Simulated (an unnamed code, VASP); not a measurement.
# Al2Au in VASP and in the unnamed code

```
Au Al
1.0
     0.00000    3.00000    3.00000
     3.00000    0.00000    3.00000
     3.00000    3.00000    0.00000
Au Al
1 2
Direct
  0.00000 0.00000 0.00000
  0.75000 0.75000 0.75000
  0.25000 0.25000 0.25000
```

Alike in both runs: task single point; functional B3LYP; k mesh 4 × 4 × 4; occupations fermi-dirac, width 0.05 eV; no spin polarisation.

|  | VASP | unnamed code |
| --- | --- | --- |
| version | VASP 6.6.1 | unnamed code |
| potentials or method | VASP PAW PBE potentials, release 64 (Au, Al) | unnamed-code PAW |
| plane-wave cutoff (eV) | 520 | 420 |
| valence electrons in the cell | 17 | 25 |

```tsv
	VASP	unnamed code	unnamed code less VASP
gap on the k mesh at the Fermi level (eV)	none	none	-
pressure (GPa)	3.6	3.4	-0.28
```

VASP's potentials were made for PBE, not for B3LYP. A gap of «none» marks a metal or a gap that the smearing closes. The functional is the same, so the differences come from potentials, cutoffs and numerics. VASP's potentials hold 17 valence electrons a cell and the unnamed code's 25, so a difference there can come from the potentials and not from the codes.

The k mesh is coarse, so the values compare programs but aren't converged. Neither program's run includes spin-orbit coupling.

Run times:

- unnamed code: 7.5 s of wall time on 1 NVIDIA H100 GPU, with 2 threads of an AMD EPYC 7R13 (Zen 3).

Each run was timed once on a shared host, so it is rough. A run may also have computed things that aren't shown. The unnamed code was a development build.
